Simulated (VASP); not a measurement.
## C: single point with PBEsol

Crystal: C.

```
C
1.0
     2.44654    0.00000    0.00000
    -1.22327    2.11877    0.00000
     0.00000    0.00000    7.30754
C
4
Direct
  0.00000 0.00000 0.00250
  0.00000 0.00000 0.50250
  0.33333 0.66667 0.00250
  0.66667 0.33333 0.50250
```

This cell differs from its parent crystal: in-plane strain -0.005.

```
Program             : VASP 6.6.1
Task                : single point
Functional          : PBEsol
Potentials or basis : VASP PAW PBE potentials, release 64 (C)
Cutoff              : 600 eV
k mesh              : 10 × 10 × 4
Occupations         : gaussian, width 0.01 eV
Spin                : no spin polarisation
```

```json
{
  "Pressure": "4.2 GPa"
}
```

Stress tensor (GPa, compression positive):
```
 6.40  0.00  0.00
 0.00  6.40  0.00
 0.00  0.00 -0.26
```

It took 18 s on 1 thread of Intel(R) Xeon(R) Platinum 8488C (Sapphire Rapids), on a shared host, peak memory 0.16 GiB.

Caveat: the cell differs from its parent crystal (in-plane strain -0.005); the stress differs along the axes, from -0 to 6 GPa; this functional lacks dispersion, which binds layers or chains, so the pressure and a relaxed spacing across them are unreliable; the PAW data sets were made with another functional, which shifts forces and pressure a little.
